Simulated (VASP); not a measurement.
# Si (a cell with a defect) in VASP: single point with PBEsol

Aim: the single point of Si (a cell with a defect) with PBEsol.

All numbers are computed with VASP 6.6.1; they aren't measurements. Logs are shortened: lines on timing, memory, paths and dates and some standing lists are left out, and cuts for length are marked.

## Step 1: The cell of the first run

The cell holds a defect, 17 atoms: a = 7.679 Å, b = 7.679 Å, c = 7.679 Å, α = 60.00°, β = 60.00°, γ = 60.00°.

## Step 2: Single point, PBEsol

The input, INCAR:

```
PREC     = Accurate       # precision mode
ENCUT    = 400            # plane-wave cutoff, eV
EDIFF    = 1E-6           # SCF threshold, eV
ISMEAR   = 0              # smearing method
SIGMA    = 0.05           # smearing width, eV
LREAL    = F              # projectors in reciprocal space
LASPH    = T              # aspherical terms in the spheres
NELM     = 120            # most SCF steps
ALGO     = Normal         # electronic algorithm
ISIF     = 2              # what is computed and relaxed
LWAVE    = F              # write WAVECAR
LCHARG   = F              # write CHGCAR
GGA      = PS             # functional
NBANDS   = 48             # bands
GGA_COMPAT= F
```

The input, KPOINTS:

```
regular mesh
0
Gamma
  2 2 2
```

The input, POSCAR:

```
Si
1.0
    0.0000000000      5.4300000000      5.4300000000
    5.4300000000      0.0000000000      5.4300000000
    5.4300000000      5.4300000000      0.0000000000
Si
17
Direct
    0.0064234807     -0.0003127993      0.0000148250
    0.1412818600      0.1221735727      0.1225205341
    0.0035497238     -0.0032690608      0.5055633517
    0.1225509208      0.1280325046      0.6276096685
    0.0035461326      0.5052197974     -0.0029197974
    0.1225418048      0.6272826888      0.1283709024
   -0.0076418969      0.5015065378      0.5018448435
    0.1195565378      0.6245727440      0.6249219153
    0.5102869245      0.0067902394      0.0071255985
    0.6289084715      0.1316511971      0.1319526703
    0.4950818600      0.0014599448      0.5089936464
    0.6207506446      0.1250633517      0.6387604052
    0.4950715470      0.5086901473      0.0017767035
    0.6207447514      0.6384255985      0.1254042357
    0.4917587477      0.5062180479      0.5065585635
    0.6187981584      0.6289178637      0.6292355433
    0.7614805709      0.2577356354      0.2580720994
```

Potentials or basis: VASP PAW PBE potentials, release 64 (Si).

On the command line:

```
> cat potpaw_PBE.64/Si/POTCAR > POTCAR
> mpirun -np 1 vasp_std > vasp.out
```

OUTCAR:

```text
PREC = Accurate
   ENCUT = 400
   EDIFF = 1E-6
   ISMEAR = 0
   LREAL = F
   LASPH = T
   NELM = 120
   ISIF = 2
   GGA = PS

 ion  position               nearest neighbor table
   1  0.006  1.000  0.000-   6 2.34   4 2.34  10 2.37   2 2.38  17 2.80
   2  0.141  0.122  0.123-   9 2.32   1 2.38  17 2.38   3 2.40   5 2.40
   3  0.004  0.997  0.506-   8 2.34   4 2.34  12 2.40   2 2.40  17 2.66
   4  0.123  0.128  0.628-   3 2.34   1 2.34  11 2.34   7 2.34
   5  0.004  0.505  0.997-   8 2.34   6 2.34  14 2.40   2 2.40  17 2.66
   6  0.123  0.627  0.128-   5 2.34   1 2.34  13 2.34   7 2.34
   7  0.992  0.502  0.502-   8 2.34   6 2.34   4 2.34  16 2.34
   8  0.120  0.625  0.625-  15 2.33   3 2.34   5 2.34   7 2.34
   9  0.510  0.007  0.007-  10 2.31  14 2.31  12 2.31   2 2.32
  10  0.629  0.132  0.132-   9 2.31  13 2.37  11 2.37   1 2.37  17 2.41
  11  0.495  0.001  0.509-  16 2.34   4 2.34  10 2.37  12 2.38  17 2.84
  12  0.621  0.125  0.639-   9 2.31  11 2.38  15 2.39  17 2.39   3 2.40
  13  0.495  0.509  0.002-  16 2.34   6 2.34  10 2.37  14 2.38  17 2.84
  14  0.621  0.638  0.125-   9 2.31  13 2.38  15 2.39  17 2.39   5 2.40
  15  0.492  0.506  0.507-   8 2.33  16 2.34  14 2.39  12 2.39  17 2.70
  16  0.619  0.629  0.629-  15 2.34  13 2.34  11 2.34   7 2.34
  17  0.761  0.258  0.258-   2 2.38  12 2.39  14 2.39  10 2.41   5 2.66   3 2.66  15 2.70   1 2.80
                            11 2.84  13 2.84

  LATTYP: Found a face centered cubic cell.
 ALAT       =    10.8600000000

  Lattice vectors:

 A1 = (   0.0000000000,   5.4300000000,   5.4300000000)
 A2 = (   5.4300000000,   0.0000000000,   5.4300000000)
 A3 = (   5.4300000000,   5.4300000000,   0.0000000000)

Analysis of symmetry for initial positions (statically):
=====================================================================
 Subroutine PRICEL returns:
 Original cell was already a primitive cell.

 Routine SETGRP: Setting up the symmetry group for a
 face centered cubic supercell.

 Subroutine GETGRP returns: Found  1 space group operations
 (whereof  1 operations were pure point group operations)
 out of a pool of 48 trial point group operations.

The static configuration has the point symmetry C_1 .

Analysis of symmetry for dynamics (positions and initial velocities):
=====================================================================
 Subroutine PRICEL returns:
 Original cell was already a primitive cell.

 Routine SETGRP: Setting up the symmetry group for a
 face centered cubic supercell.

 Subroutine GETGRP returns: Found  1 space group operations
 (whereof  1 operations were pure point group operations)
 out of a pool of 48 trial point group operations.

The dynamic configuration has the point symmetry C_1 .

 Subroutine INISYM returns: Found  1 space group operations
 (whereof  1 operations are pure point group operations),
 and found     1 'primitive' translations

----------------------------------------------------------------------------------------

                                     Primitive cell

  volume of cell :     320.2060

  direct lattice vectors                    reciprocal lattice vectors
     0.000000000  5.430000000  5.430000000    -0.092081031  0.092081031  0.092081031
     5.430000000  0.000000000  5.430000000     0.092081031 -0.092081031  0.092081031
     5.430000000  5.430000000  0.000000000     0.092081031  0.092081031 -0.092081031

  length of vectors
     7.679179644  7.679179644  7.679179644     0.159489025  0.159489025  0.159489025

  position of ions in fractional coordinates (direct lattice)
     0.006423481  0.999687201  0.000014825
     0.141281860  0.122173573  0.122520534
     0.003549724  0.996730939  0.505563352
     0.122550921  0.128032505  0.627609668
     0.003546133  0.505219797  0.997080203
     0.122541805  0.627282689  0.128370902
[... 9 lines left out ...]
     0.618798158  0.628917864  0.629235543
     0.761480571  0.257735635  0.258072099

  ion indices of the primitive-cell ions
   primitive index   ion index
                 1           1
                 2           2
                 3           3
                 4           4
                 5           5
                 6           6
[... 9 lines left out ...]
                16          16
                17          17

----------------------------------------------------------------------------------------

 KPOINTS: regular mesh

Automatic generation of k-mesh.
 Grid dimensions read from file:
 generate k-points for:    2    2    2

 Generating k-lattice:

  Cartesian coordinates                     Fractional coordinates (reciprocal lattice)
    -0.046040516  0.046040516  0.046040516     0.500000000  0.000000000  0.000000000
     0.046040516 -0.046040516  0.046040516     0.000000000  0.500000000  0.000000000
     0.046040516  0.046040516 -0.046040516     0.000000000  0.000000000  0.500000000

  Length of vectors
     0.079744512  0.079744512  0.079744512

  Shift w.r.t. Gamma in fractional coordinates (k-lattice)
     0.000000000  0.000000000  0.000000000

 Subroutine IBZKPT returns following result:
 ===========================================

 Found      8 irreducible k-points:

 Following reciprocal coordinates:
            Coordinates               Weight
  0.000000  0.000000  0.000000      1.000000
  0.500000  0.000000  0.000000      1.000000
  0.000000  0.500000  0.000000      1.000000
  0.000000  0.000000  0.500000      1.000000
  0.500000  0.500000  0.500000      1.000000
  0.500000  0.500000  0.000000      1.000000
  0.000000  0.500000  0.500000      1.000000
  0.500000  0.000000  0.500000      1.000000
   k-points           NKPTS =      8   k-points in BZ     NKDIM =      8   number of bands    NBANDS=     48
   number of dos      NEDOS =    301   number of ions     NIONS =     17
   total plane-waves  NPLWV = 125000
   dimension x,y,z NGX =    50 NGY =   50 NGZ =   50
   dimension x,y,z NGXF=   100 NGYF=  100 NGZF=  100
   ions per type =              17
   NGX,Y,Z   is equivalent  to a cutoff of  10.82, 10.82, 10.82 a.u.
   NGXF,Y,Z  is equivalent  to a cutoff of  21.65, 21.65, 21.65 a.u.
 SYSTEM =  unknown system
   PREC   = accura    normal or accurate (medium, high low for compatibility)
   ISTART =      0    job   : 0-new  1-cont  2-samecut
   ICHARG =      2    charge: 1-file 2-atom 10-const
   ISPIN  =      1    spin polarized calculation?
   LNONCOLLINEAR =      F non collinear calculations
   LSORBIT =      F    spin-orbit coupling
   LASPH  =      T    aspherical Exc in radial PAW
   ENCUT  =  400.0 eV  29.40 Ry    5.42 a.u.  12.52 12.52 12.52*2*pi/ulx,y,z
   NELM   =    120;   NELMIN=  2; NELMDL= -5     # of ELM steps
   EDIFF  = 0.1E-05   stopping-criterion for ELM
   LREAL  =      F    real-space projection
   EDIFFG = 0.1E-04   stopping-criterion for IOM
   NSW    =      0    number of steps for IOM
   IBRION =     -1    ionic relax: 0-MD 1-quasi-New 2-CG
   NFREE  =      0    steps in history (QN), initial steepest desc. (CG)
   ISIF   =      2    stress and relaxation
   ISYM   =      2    0-nonsym 1-usesym 2-fastsym
   POTIM  = 0.5000    time-step for ionic-motion
   TEBEG  =    0.0;   TEEND  =   0.0 temperature during run
   PSTRESS=    0.0 pullay stress
   NELECT =      68.0000    total number of electrons
   NUPDOWN=      -1.0000    fix difference up-down
   EMIN   =  10.00;   EMAX   =-10.00  energy-range for DOS
   EFERMI =   0.00;   METHOD = LEGACY
   ISMEAR =     0;   SIGMA  =   0.05  broadening in eV -4-tet -1-fermi 0-gaus
   EFERMI_NEDOS =   21; number of points for ismear=-14 and -15
   IALGO  =     38    algorithm
   IMIX   =      4    mixing-type and parameters
     AMIX     =   0.40;   BMIX     =  1.00
     AMIX_MAG =   1.60;   BMIX_MAG =  1.00
  volume/ion in A,a.u.               =      18.84       127.11
  Fermi-wavevector in a.u.,A,eV,Ry     =   0.976715  1.845724 12.979587  0.953973
  Thomas-Fermi vector in A             =   2.107356
   LORBIT       =      0    0 simple, 1 ext, 2 COOP (PROOUT), +10 PAW based schemes
   GGA     = PS    functional components
   LHFCALC =     F    Hartree Fock is set to
   AEXX    =    0.0000 exact exchange contribution
   IVDW    =     0    specifies the selected vdW correction
   LEPSILON=     F    determine dielectric tensor
   LRPA    =     F    only Hartree local field effects (RPA)
 non-spin polarized calculation
 Gauss-broadening in eV      SIGMA  =   0.05
  energy-cutoff  :      400.00
  volume of cell :      320.21
 maximum number of plane-waves:      5817
   NGX = 25   NGY = 25   NGZ = 25

 number of electron      67.9999999 magnetization

 Free energy of the ion-electron system (eV)
  ---------------------------------------------------
  ext. energy  EPLUGINS =         0.00000000
  ---------------------------------------------------
  free energy    TOTEN  =       -93.89928345 eV

  energy without entropy =      -93.88781286  energy(sigma->0) =      -93.89354815

 E-fermi :   6.7853     XC(G=0):  -9.8075

 val. band max:        6.6015813497   @ k =   0.0000   0.0000   0.0000
 cond. band min:       6.8016256117   @ k =   0.0000   0.5000   0.5000
 fundamental gap:      0.2000442620
 Fermi energy:         6.7852880940

 k-point     1 :       0.0000    0.0000    0.0000
  band No.  band energies     occupation
      1      -6.3848      2.00000
      2      -3.8424      2.00000
      3      -3.6927      2.00000
      4      -3.6847      2.00000
      5      -3.6464      2.00000
      6      -2.8640      2.00000
[... 38 lines left out ...]
     45       8.0608      0.00000
     46       8.9152      0.00000

 k-point     2 :       0.5000    0.0000    0.0000
  band No.  band energies     occupation
      1      -5.9777      2.00000
      2      -5.0267      2.00000
      3      -3.6452      2.00000
      4      -3.4977      2.00000
      5      -3.4466      2.00000
      6      -3.0066      2.00000
[... 286 lines left out ...]
 k-point     8 :       0.5000    0.0000    0.5000
  band No.  band energies     occupation
      1      -5.8490      2.00000
      2      -4.7862      2.00000
      3      -4.0445      2.00000
      4      -3.9442      2.00000
      5      -3.9246      2.00000
      6      -3.6870      2.00000
[... 38 lines left out ...]
     45      10.0146      0.00000
     46      10.1054      0.00000
 [bands above 46 left out]

------------------------ aborting loop because EDIFF is reached ----------------------------------------

  FORCE on cell =-STRESS in cart. coord.  units (eV):
  Direction    XX          YY          ZZ          XY          YZ          ZX
  --------------------------------------------------------------------------------------
  -------------------------------------------------------------------------------------
  Total        6.7961691      6.8439276      6.8440445     -0.0129155     -0.1025544     -0.0129873
  in kB       34.0051953     34.2441592     34.2447439     -0.0646240     -0.5131396     -0.0649829
  external PRESSURE =      34.1646995 kB  Pullay stress =       0.0000000 kB

 VOLUME and BASIS-vectors are now :
 -----------------------------------------------------------------------------
  energy-cutoff  :      400.00
  volume of cell :      320.21
      direct lattice vectors                 reciprocal lattice vectors
     0.000000000  5.430000000  5.430000000    -0.092081031  0.092081031  0.092081031
     5.430000000  0.000000000  5.430000000     0.092081031 -0.092081031  0.092081031
     5.430000000  5.430000000  0.000000000     0.092081031  0.092081031 -0.092081031

 POSITION                                       TOTAL-FORCE (eV/Angst)
 -----------------------------------------------------------------------------------
      5.42838      0.03496      5.46318         0.010516     -0.002375     -0.002383
      1.32869      1.43245      1.43056         0.042791     -0.017352     -0.017288
      8.15746      2.76448      5.43152         0.013900      0.007451      0.008946
      4.10314      4.07337      1.36067         0.008426      0.013366      0.011197
      8.15749      5.43340      2.76260         0.013882      0.008902      0.007463
      4.10320      1.36246      4.07155         0.008360      0.011229      0.013414
[... 9 lines left out ...]
      6.83177      6.77682      6.77510        -0.001260      0.022428      0.022366
      2.80084      5.53617      5.53434        -0.044676     -0.070080     -0.070011
 -----------------------------------------------------------------------------------
    total drift:                                0.000293     -0.000084     -0.000080

  FREE ENERGIE OF THE ION-ELECTRON SYSTEM (eV)
  ---------------------------------------------------
  free  energy   TOTEN  =       -93.8992834455 eV

  energy  without entropy=      -93.8878128583  energy(sigma->0) =      -93.89354815
```

It took 2.8 min on 1 thread of Intel Xeon 8481C, shared host; peak memory 0.34 GiB.

What came out:

* Free energy: -93.8993 eV
* Pressure: 3.4 GPa
* Largest force: 0.109 eV/Å
* Band gap on the k mesh: zero (bands 34 and 35 overlap by 0.22 eV)

Forces on the atoms (eV/Å):
```
Si   0.011 -0.002 -0.002
Si   0.043 -0.017 -0.017
Si   0.014  0.007  0.009
Si   0.008  0.013  0.011
Si   0.014  0.009  0.007
Si   0.008  0.011  0.013
Si   0.006  0.030  0.030
Si   0.018  0.022  0.022
Si  -0.018 -0.040 -0.040
Si  -0.047 -0.045 -0.045
Si  -0.006  0.004  0.010
Si  -0.007  0.008  0.020
Si  -0.006  0.010  0.004
Si  -0.007  0.020  0.008
Si   0.017  0.017  0.017
Si  -0.001  0.022  0.022
Si  -0.045 -0.070 -0.070
```

Caveat: the k points lie up to 0.50 Å⁻¹ apart; the PAW data sets were made with another functional, which shifts forces and pressure a little.

The gap in the log of VASP goes by the Fermi energy; the results here count the filled bands.